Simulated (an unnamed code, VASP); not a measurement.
Two plane-wave programs on CoPdO2

File INCAR:

```
  PREC = Accurate
  ENCUT = 600
  EDIFF = 1E-6
  ISMEAR = 0
  SIGMA = 0.1
  LREAL = False
  LASPH = True
  NELM = 200
  ALGO = Normal
  ISIF = 2
  LWAVE = False
  LCHARG = True
  ISPIN = 2
  MAGMOM = 3 -2 0 0
  LORBIT = 11
  LMAXMIX = 4
  LDAU = True
  LDAUTYPE = 2
  LDAUL = 2 -1 -1
  LDAUU = 3.3 0 0
  LDAUJ = 0 0 0
  LDAUPRINT = 1
  GGA = PE
  LELF = True
  LVHAR = True
  NBANDS = 28
  GGA_COMPAT = False
```

File KPOINTS:

```
Automatic mesh
0
Gamma
  9 9 9
```

POSCAR

```
CoPdO2
1.0
    1.4316899070      0.8265865530      5.9577715760
   -1.4316899070      0.8265865530      5.9577715760
    0.0000000000     -1.6531731070      5.9577715760
Co Pd O
1 1 2
Direct
    0.5000000000      0.5000000000      0.5000000000
    0.0000000000      0.0000000000      0.0000000000
    0.8875240000      0.8875240000      0.8875240000
    0.1124760000      0.1124760000      0.1124760000
```

Input for the unnamed code:

```yaml
crystal:
  lattice:
    - [1.431689907, 0.826586553, 5.957771576]
    - [-1.431689907, 0.826586553, 5.957771576]
    - [0.0, -1.653173107, 5.957771576]
  atoms:
    - { symbol: Co, position: [0.5, 0.5, 0.5], spin: 3.0 }
    - { symbol: Pd, position: [0.0, 0.0, 0.0], spin: -2.0 }
    - { symbol: O, position: [0.887524, 0.887524, 0.887524] }
    - { symbol: O, position: [0.112476, 0.112476, 0.112476] }
basis:
  ecutwfc: 420
kpoints:
  mp_grid: { grid: [9, 9, 9] }
hamiltonian:
  xc: pbe
  pseudopotentials: { kind: paw }
  hubbard: { sites: [{ species: Co, l: d, u_eff: 3.3 }] }
scf:
  occupations: { method: gaussian, width: 0.1 }
  lower_state_search: "off"
output:
  forces: true
  stress: true
  eigenvalues: true
  populations: true
magnetization:
  spin_polarized: true
```

Alike in both runs: task single point; functional PBE; k mesh 9 × 9 × 9; occupations gaussian, width 0.1 eV; collinear spin; Hubbard terms Co d U = 3.3 eV.

|  | VASP | unnamed code |
| --- | --- | --- |
| version | VASP 6.6.1 | unnamed code |
| potentials or method | VASP PAW PBE potentials, release 64 (Co, Pd, O) | scalar-relativistic, plane waves, PAW |
| plane-wave cutoff (eV) | 600 | 420 |
| valence electrons in the cell | 31 | 47 |

|  | VASP | unnamed code | unnamed code less VASP |
| --- | --- | --- | --- |
| gap on the k mesh at the Fermi level (eV) | none | none | - |
| pressure (GPa) | 12.6 | -0.1 | -12.62 |
| traceless stress, the component that is largest in VASP (GPa) | -3.02 | -0.87 | +2.154 |
| rms of the force components (eV/Å) | 0.585 | 0.045 | -0.5397 |
| net moment per atom (μB) | 0.54 | 0.00 | -0.545 |
| size of the moment on the site where the two differ most (μB) | 2.20 | 0.00 | -2.201 |

The net moments are unlike, so the other rows may belong to different states. Site moments also hang on the region over which each program counts them. The programs project onto different local orbitals, so the same U acts differently, and such runs can settle in different states. Atom by atom the forces differ by 0.540 eV/Å (rms over components). A gap of «none» marks a metal or a gap that the smearing closes. VASP's potentials hold 31 valence electrons a cell and the unnamed code's 47, so a difference there can come from the potentials and not from the codes. The unnamed code's warnings: filled band counts differ across k points, seeded moment not kept.

Run times:

- unnamed code: 37 s of wall time on 1 thread of an Arm Neoverse V2, started by `dft run input.yaml --threads 1 --pin off --max-ram 3072MiB --backend cpu --events-out ev --progress --plain --runs-dir out`.

Each run was timed once on a shared host, so it is rough. A run may also have computed things that aren't shown. The unnamed code was a development build. These times show the scale of the cost.
